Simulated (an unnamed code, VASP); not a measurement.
## Two plane-wave programs on Cu

```
CELL_PARAMETERS angstrom
2.88473 2.88473 -2.88473
2.88473 -2.88473 2.88473
-2.88473 -2.88473 -2.88473
ATOMIC_POSITIONS crystal
Cu 0.00000 0.00000 0.50000
Cu 0.50000 0.00000 0.50000
Cu 0.00000 0.50000 0.50000
Cu 0.50000 0.50000 0.50000
Cu 0.00000 0.00000 0.00000
Cu 0.50000 0.00000 0.00000
Cu 0.00000 0.50000 0.00000
Cu 0.50000 0.50000 0.00000
```

Alike in both runs: task relaxation of cell and atoms; functional PBE; k mesh 8 × 8 × 8; occupations gaussian, width 0.1 eV; no spin polarisation.

|  | VASP | unnamed code |
| --- | --- | --- |
| version | VASP 6.6.1 | unnamed code |
| potentials or method | VASP PAW PBE potentials, release 64 (Cu) | scalar-relativistic, plane waves, PAW |
| plane-wave cutoff (eV) | 600 | 420 |
| valence electrons in the cell | 88 | 152 |

The unnamed code gave:

| Property | Result |
| --- | --- |
| gap on the k mesh at the Fermi level, each at its own relaxed structure (eV) | none |
| relaxed volume (Å³/atom) | 12.00 |
| relaxed length of the cell vector where the two differ most in proportion (Å) | 4.996 |

Q: What did VASP give for the same quantities?

A: gap on the k mesh at the Fermi level, each at its own relaxed structure (eV): none; relaxed volume (Å³/atom): 12.06; relaxed length of the cell vector where the two differ most in proportion (Å): 5.004.

A gap of «none» marks a metal or a gap that the smearing closes. VASP's potentials hold 88 valence electrons a cell and the unnamed code's 152, so a difference there can come from the potentials and not from the codes.

Run times:

|  | VASP | unnamed code |
| --- | --- | --- |
| wall time | not given | 15 s |
| run on | 1 core | 1 thread |
| processor | Intel Xeon 8259CL | Intel Xeon 6975P-C (Granite Rapids) |
| launch command | `mpirun -np 1 vasp_std > vasp.out` | `dft run input.yaml --threads 1 --pin off --max-ram 2560MiB --backend cpu --events-out ev --progress --plain --runs-dir out` |

Each run was timed once on a host shared with other jobs, which can slow it. The unnamed code's time covers its whole relaxation, of 2 steps. The unnamed code was a development build.
